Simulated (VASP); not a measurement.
# Ta2AlN3 (P3m1) in VASP: notebook

Ta2AlN3 is run at these levels: PBE; tasks: single point.

All numbers are computed with VASP 6.6.1; they aren't measurements. Logs are shortened: lines on timing, memory, paths and dates and some standing lists are left out, and cuts for length are marked.

### Step 1. The cell of the first run

Symmetry: P3m1, No. 156, trigonal system. Conventional cell: a = 3.204 Å, b = 3.204 Å, c = 8.420 Å, α = 90.00°, β = 90.00°, γ = 120.00°. Ta (site symmetry 3m) has 4 N at 1.97 to 2.08 Å within 2.6 Å. Ta (site symmetry 3m) has 4 N at 2.09 to 2.11 Å within 2.8 Å. Within 2.5 Å of Al (site symmetry 3m) lie 4 N at 1.91 to 1.96 Å. Within 2.6 Å of N (site symmetry 3m) lie 1 Al at 1.96 Å and 3 Ta at 2.08 Å. N (site symmetry 3m) has 3 Al at 1.91 Å and 1 Ta at 2.11 Å within 2.5 Å. N (site symmetry 3m) has 4 Ta at 1.97 to 2.09 Å within 2.6 Å.

### Step 2. Single point, PBE, collinear spin

File INCAR:

```
ALGO = Normal ; EDIFF = 1E-6
ENCUT = 600 ; GGA = PE
GGA_COMPAT = F ; ISIF = 2
ISMEAR = 0 ; ISPIN = 2
LASPH = T ; LCHARG = T
LELF = T ; LMAXMIX = 4
LORBIT = 11 ; LREAL = F
LVHAR = T ; LWAVE = F
MAGMOM = 1 1 0 0 0 0 ; NBANDS = 33
NELM = 200 ; PREC = Accurate
SIGMA = 0.1
```

File KPOINTS:

```
k-points
0
Gamma
  6 6 2
```

File POSCAR:

```
Ta2AlN3
1.0
    3.2041831340      0.0000000000      0.0000000000
   -1.6020915670      2.7749039924      0.0000000000
    0.0000000000      0.0000000000      8.4204289321
Ta Al N
2 1 3
Direct
    0.0000000000      0.0000000000      0.0040294361
    0.6666666667      0.3333333333      0.3532528330
    0.3333333333      0.6666666667      0.6586357365
    0.3333333333      0.6666666667      0.8917712606
    0.6666666667      0.3333333333      0.6040994644
    0.0000000000      0.0000000000      0.2382112694
```

Potentials or basis: VASP PAW PBE potentials, release 64 (Ta_pv, Al, N).

On the command line:

```
> cat potpaw_PBE.64/Ta_pv/POTCAR potpaw_PBE.64/Al/POTCAR potpaw_PBE.64/N/POTCAR > POTCAR
> mpirun -np 1 vasp_std > vasp.out
```

OUTCAR:

```text
EDIFF = 1E-6
   ENCUT = 600
   GGA = PE
   ISIF = 2
   ISMEAR = 0
   ISPIN = 2
   LASPH = T
   LORBIT = 11
   LREAL = F
   NELM = 200
   PREC = Accurate

 ion  position               nearest neighbor table
   1  0.000  0.000  0.004-   6 1.97   4 2.08   4 2.08   4 2.08   3 3.45   3 3.45   3 3.45   2 3.47
                             2 3.47   2 3.47
   2  0.667  0.333  0.353-   6 2.09   6 2.09   6 2.09   5 2.11   3 3.17   3 3.17   3 3.17   1 3.47
                             1 3.47   1 3.47
   3  0.333  0.667  0.659-   5 1.91   5 1.91   5 1.91   4 1.96   2 3.17   2 3.17   2 3.17   1 3.45
                             1 3.45   1 3.45
   4  0.333  0.667  0.892-   3 1.96   1 2.08   1 2.08   1 2.08
   5  0.667  0.333  0.604-   3 1.91   3 1.91   3 1.91   2 2.11
   6  0.000  0.000  0.238-   1 1.97   2 2.09   2 2.09   2 2.09

  LATTYP: Found a hexagonal cell.
 ALAT       =     3.2041831340
 C/A-ratio  =     2.6279487095

  Lattice vectors:

 A1 = (   3.2041831340,   0.0000000000,   0.0000000000)
 A2 = (  -1.6020915670,   2.7749039924,   0.0000000000)
 A3 = (   0.0000000000,   0.0000000000,   8.4204289321)

Analysis of symmetry for initial positions (statically):
=====================================================================
 Subroutine PRICEL returns:
 Original cell was already a primitive cell.

 Routine SETGRP: Setting up the symmetry group for a
 hexagonal supercell.

 Subroutine GETGRP returns: Found  6 space group operations
 (whereof  6 operations were pure point group operations)
 out of a pool of 24 trial point group operations.

The static configuration has the point symmetry C_3v.

Analysis of symmetry for dynamics (positions and initial velocities):
=====================================================================
 Subroutine PRICEL returns:
 Original cell was already a primitive cell.

 Routine SETGRP: Setting up the symmetry group for a
 hexagonal supercell.

 Subroutine GETGRP returns: Found  6 space group operations
 (whereof  6 operations were pure point group operations)
 out of a pool of 24 trial point group operations.

The dynamic configuration has the point symmetry C_3v.

Analysis of structural, dynamic, and magnetic symmetry:
=====================================================================
 Subroutine PRICEL returns:
 Original cell was already a primitive cell.

 Routine SETGRP: Setting up the symmetry group for a
 hexagonal supercell.

 Subroutine GETGRP returns: Found  6 space group operations
 (whereof  6 operations were pure point group operations)
 out of a pool of 24 trial point group operations.

The overall configuration has the point symmetry C_3v.

 Subroutine INISYM returns: Found  6 space group operations
 (whereof  6 operations are pure point group operations),
 and found     1 'primitive' translations

----------------------------------------------------------------------------------------

                                     Primitive cell

  volume of cell :      74.8686

  direct lattice vectors                    reciprocal lattice vectors
     3.204183134  0.000000000  0.000000000     0.312092024  0.180186414  0.000000000
    -1.602091567  2.774903992  0.000000000     0.000000000  0.360372828  0.000000000
     0.000000000  0.000000000  8.420428932     0.000000000  0.000000000  0.118758796

  length of vectors
     3.204183134  3.204183134  8.420428932     0.360372828  0.360372828  0.118758796

  position of ions in fractional coordinates (direct lattice)
     0.000000000  0.000000000  0.004029436
     0.666666667  0.333333333  0.353252833
     0.333333333  0.666666667  0.658635737
     0.333333333  0.666666667  0.891771261
     0.666666667  0.333333333  0.604099464
     0.000000000  0.000000000  0.238211269

  ion indices of the primitive-cell ions
   primitive index   ion index
                 1           1
                 2           2
                 3           3
                 4           4
                 5           5
                 6           6

----------------------------------------------------------------------------------------

 KPOINTS: k-points

Automatic generation of k-mesh.
 Grid dimensions read from file:
 generate k-points for:    6    6    2

 Generating k-lattice:

  Cartesian coordinates                     Fractional coordinates (reciprocal lattice)
     0.052015337  0.030031069  0.000000000     0.166666667  0.000000000  0.000000000
     0.000000000  0.060062138  0.000000000     0.000000000  0.166666667  0.000000000
     0.000000000  0.000000000  0.059379398     0.000000000  0.000000000  0.500000000

  Length of vectors
     0.060062138  0.060062138  0.059379398

  Shift w.r.t. Gamma in fractional coordinates (k-lattice)
     0.000000000  0.000000000  0.000000000

 Subroutine IBZKPT returns following result:
 ===========================================

 Found     14 irreducible k-points:

 Following reciprocal coordinates:
            Coordinates               Weight
  0.000000  0.000000  0.000000      1.000000
  0.166667 -0.000000  0.000000      6.000000
  0.333333  0.000000  0.000000      6.000000
  0.500000  0.000000  0.000000      3.000000
  0.166667  0.166667  0.000000      6.000000
  0.333333  0.166667  0.000000     12.000000
  0.333333  0.333333  0.000000      2.000000
  0.000000  0.000000  0.500000      1.000000
  0.166667 -0.000000  0.500000      6.000000
  0.333333  0.000000  0.500000      6.000000
  0.500000  0.000000  0.500000      3.000000
  0.166667  0.166667  0.500000      6.000000
  0.333333  0.166667  0.500000     12.000000
  0.333333  0.333333  0.500000      2.000000
   k-points           NKPTS =     14   k-points in BZ     NKDIM =     14   number of bands    NBANDS=     33
   number of dos      NEDOS =    301   number of ions     NIONS =      6
   total plane-waves  NPLWV =  54880
   dimension x,y,z NGX =    28 NGY =   28 NGZ =   70
   dimension x,y,z NGXF=    56 NGYF=   56 NGZF=  140
   ions per type =               2   1   3
   NGX,Y,Z   is equivalent  to a cutoff of  14.53, 14.53, 13.82 a.u.
   NGXF,Y,Z  is equivalent  to a cutoff of  29.06, 29.06, 27.64 a.u.
 SYSTEM =  unknown system
   PREC   = accura    normal or accurate (medium, high low for compatibility)
   ISTART =      0    job   : 0-new  1-cont  2-samecut
   ICHARG =      2    charge: 1-file 2-atom 10-const
   ISPIN  =      2    spin polarized calculation?
   LNONCOLLINEAR =      F non collinear calculations
   LSORBIT =      F    spin-orbit coupling
   LASPH  =      T    aspherical Exc in radial PAW
   ENCUT  =  600.0 eV  44.10 Ry    6.64 a.u.   6.40  6.40 16.82*2*pi/ulx,y,z
   NELM   =    200;   NELMIN=  2; NELMDL= -5     # of ELM steps
   EDIFF  = 0.1E-05   stopping-criterion for ELM
   LREAL  =      F    real-space projection
   EDIFFG = 0.1E-04   stopping-criterion for IOM
   NSW    =      0    number of steps for IOM
   IBRION =     -1    ionic relax: 0-MD 1-quasi-New 2-CG
   NFREE  =      0    steps in history (QN), initial steepest desc. (CG)
   ISIF   =      2    stress and relaxation
   ISYM   =      2    0-nonsym 1-usesym 2-fastsym
   POTIM  = 0.5000    time-step for ionic-motion
   TEBEG  =    0.0;   TEEND  =   0.0 temperature during run
   PSTRESS=    0.0 pullay stress
   NELECT =      40.0000    total number of electrons
   NUPDOWN=      -1.0000    fix difference up-down
   EMIN   =  10.00;   EMAX   =-10.00  energy-range for DOS
   EFERMI =   0.00;   METHOD = LEGACY
   ISMEAR =     0;   SIGMA  =   0.10  broadening in eV -4-tet -1-fermi 0-gaus
   EFERMI_NEDOS =   21; number of points for ismear=-14 and -15
   IALGO  =     38    algorithm
   IMIX   =      4    mixing-type and parameters
     AMIX     =   0.40;   BMIX     =  1.00
     AMIX_MAG =   1.60;   BMIX_MAG =  1.00
  volume/ion in A,a.u.               =      12.48        84.21
  Fermi-wavevector in a.u.,A,eV,Ry     =   1.328398  2.510309 24.009414  1.764642
  Thomas-Fermi vector in A             =   2.457639
   LORBIT       =     11    0 simple, 1 ext, 2 COOP (PROOUT), +10 PAW based schemes
   GGA     = PE    functional components
   LHFCALC =     F    Hartree Fock is set to
   AEXX    =    0.0000 exact exchange contribution
   IVDW    =     0    specifies the selected vdW correction
   LEPSILON=     F    determine dielectric tensor
   LRPA    =     F    only Hartree local field effects (RPA)
 spin polarized calculation
 Gauss-broadening in eV      SIGMA  =   0.10
  energy-cutoff  :      600.00
  volume of cell :       74.87
 maximum number of plane-waves:      2524
 NGX is ok and might be reduce to    28

 number of electron      40.0000001 magnetization       0.1057447

 Free energy of the ion-electron system (eV)
  ---------------------------------------------------
  ext. energy  EPLUGINS =         0.00000000
  ---------------------------------------------------
  free energy    TOTEN  =       -57.53789425 eV

  energy without entropy =      -57.51585697  energy(sigma->0) =      -57.52687561

 E-fermi :   7.1359     XC(G=0): -11.6531

 val. band max:        7.1310277514   @ k =   0.3333   0.3333   0.0000
 cond. band min:       7.1444111399   @ k =   0.3333   0.1667   0.0000
 fundamental gap:      0.0133833886
 Fermi energy:         7.1359152618

 spin component 1

 k-point     1 :       0.0000    0.0000    0.0000
  band No.  band energies     occupation
      1     -28.7024      1.00000
      2     -28.4087      1.00000
      3     -28.2866      1.00000
      4     -28.2866      1.00000
      5     -28.1181      1.00000
      6     -28.1181      1.00000
[... 24 lines left out ...]
     31      12.3850      0.00000
     32      14.5078      0.00000

 k-point     2 :       0.1667   -0.0000    0.0000
  band No.  band energies     occupation
      1     -28.6796      1.00000
      2     -28.4265      1.00000
      3     -28.3792      1.00000
      4     -28.3139      1.00000
      5     -28.2365      1.00000
      6     -28.1449      1.00000
[... 24 lines left out ...]
     31      13.0936      0.00000
     32      14.6316      0.00000
[... 383 lines left out ...]
     31      14.6398      0.00000
     32      15.5971      0.00000

 k-point    14 :       0.3333    0.3333    0.5000
  band No.  band energies     occupation
      1     -28.6568      1.00000
      2     -28.6115      1.00000
      3     -28.5828      1.00000
      4     -28.4506      1.00000
      5     -28.4081      1.00000
      6     -28.3515      1.00000
[... 24 lines left out ...]
     31      14.9561      0.00000
     32      15.4284      0.00000
 Fermi energy:         7.1359152618

 spin component 2

 k-point     1 :       0.0000    0.0000    0.0000
  band No.  band energies     occupation
      1     -28.6873      1.00000
      2     -28.3726      1.00000
      3     -28.2786      1.00000
      4     -28.2786      1.00000
      5     -28.0868      1.00000
      6     -28.0868      1.00000
[... 24 lines left out ...]
     31      12.4017      0.00000
     32      14.5381      0.00000

 k-point     2 :       0.1667   -0.0000    0.0000
  band No.  band energies     occupation
      1     -28.6650      1.00000
      2     -28.4106      1.00000
      3     -28.3505      1.00000
      4     -28.3060      1.00000
      5     -28.2051      1.00000
      6     -28.1137      1.00000
[... 24 lines left out ...]
     31      13.1083      0.00000
     32      14.6431      0.00000
[... 383 lines left out ...]
     31      14.6629      0.00000
     32      15.6140      0.00000

 k-point    14 :       0.3333    0.3333    0.5000
  band No.  band energies     occupation
      1     -28.6487      1.00000
      2     -28.5958      1.00000
      3     -28.5744      1.00000
      4     -28.4230      1.00000
      5     -28.3768      1.00000
      6     -28.3127      1.00000
[... 24 lines left out ...]
     31      14.9684      0.00000
     32      15.4777      0.00000
 [bands above 32 left out]

------------------------ aborting loop because EDIFF is reached ----------------------------------------

  FORCE on cell =-STRESS in cart. coord.  units (eV):
  Direction    XX          YY          ZZ          XY          YZ          ZX
  --------------------------------------------------------------------------------------
  -------------------------------------------------------------------------------------
  Total       -0.0615003     -0.0615003      0.2311857     -0.0000000     -0.0000000      0.0000000
  in kB       -1.3160977     -1.3160977      4.9473427     -0.0000000     -0.0000000      0.0000000
  external PRESSURE =       0.7717158 kB  Pullay stress =       0.0000000 kB

 VOLUME and BASIS-vectors are now :
 -----------------------------------------------------------------------------
  energy-cutoff  :      600.00
  volume of cell :       74.87
      direct lattice vectors                 reciprocal lattice vectors
     3.204183134  0.000000000  0.000000000     0.312092024  0.180186414  0.000000000
    -1.602091567  2.774903992  0.000000000     0.000000000  0.360372828  0.000000000
     0.000000000  0.000000000  8.420428932     0.000000000  0.000000000  0.118758796

 POSITION                                       TOTAL-FORCE (eV/Angst)
 -----------------------------------------------------------------------------------
      0.00000      0.00000      0.03393         0.000000     -0.000000     -0.038949
      1.60209      0.92497      2.97454        -0.000000      0.000000      0.008007
     -0.00000      1.84994      5.54600         0.000000     -0.000000      0.014757
     -0.00000      1.84994      7.50910        -0.000000      0.000000     -0.046629
      1.60209      0.92497      5.08678         0.000000     -0.000000      0.035398
      0.00000      0.00000      2.00584        -0.000000      0.000000      0.027415
 -----------------------------------------------------------------------------------
    total drift:                               -0.000000     -0.000000     -0.000257

  FREE ENERGIE OF THE ION-ELECTRON SYSTEM (eV)
  ---------------------------------------------------
  free  energy   TOTEN  =       -57.5378942469 eV

  energy  without entropy=      -57.5158569685  energy(sigma->0) =      -57.52687561

 total charge

# of ion       s       p       d       tot
------------------------------------------
    1        0.326   6.247   2.382   8.955
    2        0.311   6.237   2.328   8.876
    3        0.352   0.406   0.000   0.758
    4        1.246   2.522   0.000   3.768
    5        1.227   2.571   0.000   3.798
    6        1.255   2.525   0.000   3.779
--------------------------------------------------
tot          4.716  20.508   4.711  29.934

 magnetization (x)

# of ion       s       p       d       tot
------------------------------------------
    1        0.000  -0.000   0.014   0.014
    2        0.001   0.001   0.050   0.052
    3        0.000   0.001   0.000   0.002
    4        0.000   0.002   0.000   0.002
    5        0.000   0.002   0.000   0.003
    6       -0.000   0.002   0.000   0.002
--------------------------------------------------
tot          0.002   0.008   0.064   0.074
```

It took 2.9 min on 1 thread of Intel Xeon (Emerald Rapids), shared host; peak memory 0.3 GiB.

Results:

```
Free energy                                           : -57.5379 eV
Pressure                                              : 0.1 GPa
Largest force                                         : 0.047 eV/Å
Net moment                                            : 0.11 μB per cell
Site moments                                          : Ta +0.01, +0.05; Al +0.00; N +0.00 μB
Valence electrons inside the program's atomic spheres : Ta 8.96, 8.88; Al 0.76; N 3.77, 3.80, 3.78
```

Forces in eV/Å, atoms in the order of the input:
```
Ta   0.000  0.000 -0.039
Ta   0.000  0.000  0.008
Al   0.000  0.000  0.015
N    0.000  0.000 -0.047
N    0.000  0.000  0.035
N    0.000  0.000  0.027
```

Caveat: the k points lie up to 0.38 Å⁻¹ apart; spin-orbit coupling is left out, which moves the levels of the heavy elements.

### Step 3. Single point, PBE, collinear spin

This run uses another cell than the first one, of 13.33 Å³/atom.

File INCAR:

```
SYSTEM = Ta2AlN3
  PREC = Accurate
  ENCUT = 600
  EDIFF = 1E-6
  ISMEAR = 0
  SIGMA = 0.1
  LREAL = .FALSE.
  LASPH = .TRUE.
  NELM = 200
  ALGO = Normal
  ISIF = 2
  LWAVE = .FALSE.
  LCHARG = .FALSE.
  ISPIN = 2
  MAGMOM = 1 1 0 0 0 0
  LORBIT = 11
  LMAXMIX = 4
  GGA = PE
  NBANDS = 33
  GGA_COMPAT = .FALSE.
```

File KPOINTS:

```
Automatic mesh
0
G
  6 6 2
  0 0 0
```

File POSCAR:

```
Ta2AlN3
1.0
    3.3533372100      0.0000000000      0.0000000000
   -1.6766686000      2.9040752100      0.0000000000
    0.0000000000      0.0000000000      8.2139650900
Ta Al N
2 1 3
Direct
    0.0000000000      0.0000000000      0.0000000000
    0.6666666700      0.3333333300      0.3333333300
    0.3333333300      0.6666666700      0.6666666700
    0.3333333300      0.6666666700      0.9166666700
    0.6666666700      0.3333333300      0.5833333300
    0.0000000000      0.0000000000      0.2500000000
```

Potentials or basis: VASP PAW PBE potentials, release 64 (Ta_pv, Al, N).

On the command line:

```
> cat potpaw_PBE.64/Ta_pv/POTCAR potpaw_PBE.64/Al/POTCAR potpaw_PBE.64/N/POTCAR > POTCAR
> mpirun -np 1 vasp_std > vasp.out
```

Run time: 1.8 min. Hardware: 1 thread of Intel Xeon (Emerald Rapids), shared host; peak memory 0.3 GiB.

It converged, with:

```
Free energy                                           : -56.7502 eV
Pressure                                              : -6.5 GPa
Largest force                                         : 2.215 eV/Å
Band gap on the k mesh                                : zero (filled and empty bands overlap)
Net moment                                            : 0.00 μB per cell
Valence electrons inside the program's atomic spheres : Ta 8.91; Al 0.67; N 3.76, 3.69, 3.78
```

Forces on the atoms (eV/Å):
```
Ta   0.000  0.000  1.611
Ta   0.000  0.000  0.447
Al   0.000  0.000 -0.661
N    0.000  0.000 -2.215
N    0.000  0.000  1.678
N    0.000  0.000 -0.860
```

Stress tensor (GPa, compression positive):
```
-7.59  0.00  0.00
 0.00 -7.59  0.00
 0.00  0.00 -4.24
```

Levels at points of the mesh, in eV from the Fermi level:
Spin up:
| k point | band 16 | band 17 | band 18 | band 19 | band 20 | band 21 | band 22 | band 23 | band 24 | band 25 |
| --- | --- | --- | --- | --- | --- | --- | --- | --- | --- | --- |
| (0.00, 0.00, 0.00) | -5.13 | -3.93 | -3.93 | -1.24 | 0.30 | 0.30 | 0.62 | 0.74 | 0.74 | 2.25 |
| (0.50, 0.00, 0.00) | -5.12 | -4.87 | -4.53 | -1.94 | -0.38 | 0.19 | 0.93 | 1.14 | 1.21 | 1.63 |
| (0.00, 0.00, 0.50) | -5.52 | -3.93 | -3.93 | -0.31 | 0.17 | 0.29 | 0.29 | 0.73 | 0.73 | 1.71 |
| (0.50, 0.00, 0.50) | -5.33 | -4.82 | -4.39 | -1.88 | -1.05 | 0.60 | 0.70 | 1.14 | 1.71 | 1.82 |
Spin down:
```
           k point  band 16  band 17  band 18  band 19  band 20  band 21  band 22  band 23  band 24  band 25
(0.00, 0.00, 0.00)    -5.13    -3.93    -3.93    -1.24     0.31     0.31     0.62     0.74     0.74     2.25
(0.50, 0.00, 0.00)    -5.12    -4.87    -4.53    -1.94    -0.38     0.19     0.93     1.14     1.21     1.63
(0.00, 0.00, 0.50)    -5.52    -3.93    -3.93    -0.31     0.17     0.29     0.29     0.73     0.73     1.71
(0.50, 0.00, 0.50)    -5.33    -4.82    -4.39    -1.88    -1.05     0.61     0.70     1.14     1.72     1.82
```

Caveat: the k points lie up to 0.38 Å⁻¹ apart, too coarse for converged energies and pressures of a metal; spin-orbit coupling is left out, which moves the levels of the heavy elements; forces of over 1 eV/Å act on the atoms, so gaps and moduli don't describe the material at rest.

The gap in the log of VASP goes by the Fermi energy; the results here count the filled bands.